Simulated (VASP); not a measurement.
Here is a VASP 6.6.1 calculation.

INCAR

```
SYSTEM = NaCl
ALGO     = Normal         ! electronic algorithm
EDIFF    = 1E-6           ! SCF threshold, eV
ENCUT    = 500            ! plane-wave cutoff, eV
GGA      = PE             ! functional
GGA_COMPAT= .FALSE.      
ISIF     = 2              ! what is computed and relaxed
ISMEAR   = 0              ! smearing method
LASPH    = .TRUE.         ! aspherical terms in the spheres
LCHARG   = .FALSE.        ! write CHGCAR
LREAL    = .FALSE.        ! projectors in reciprocal space
LWAVE    = .FALSE.        ! write WAVECAR
NBANDS   = 14             ! bands
NELM     = 120            ! most SCF steps
PREC     = Accurate       ! precision mode
SIGMA    = 0.02           ! smearing width, eV
```

The input KPOINTS:

```
k-points
0
G
  8 8 8
  0 0 0
```

Contents of POSCAR:

```
NaCl
1.0
    0.0000000000      2.8478823148      2.8478823148
    2.8478823148      0.0000000000      2.8478823148
    2.8478823148      2.8478823148      0.0000000000
Na Cl
1 1
Direct
    0.0000000000      0.0000000000      0.0000000000
    0.5000000000      0.5000000000      0.5000000000
```

Potentials or basis: VASP PAW PBE potentials, release 64 (Na_pv, Cl).

Command:

```console
$ cat potpaw_PBE.64/Na_pv/POTCAR potpaw_PBE.64/Cl/POTCAR > POTCAR
$ mpirun -np 1 vasp_std > vasp.out
```

Problem. Estimate the pressure.

Solution. 0.0 GPa.

Problem. What does it give for the band gap on the k mesh?

Solution. 5.00 eV.

A k mesh can miss the band edges.

The PBE single point behind this (2 atoms in its input) needed 13 s of wall time on one MPI rank of Intel Xeon 8481C. The host was shared with other jobs, which can slow a run.
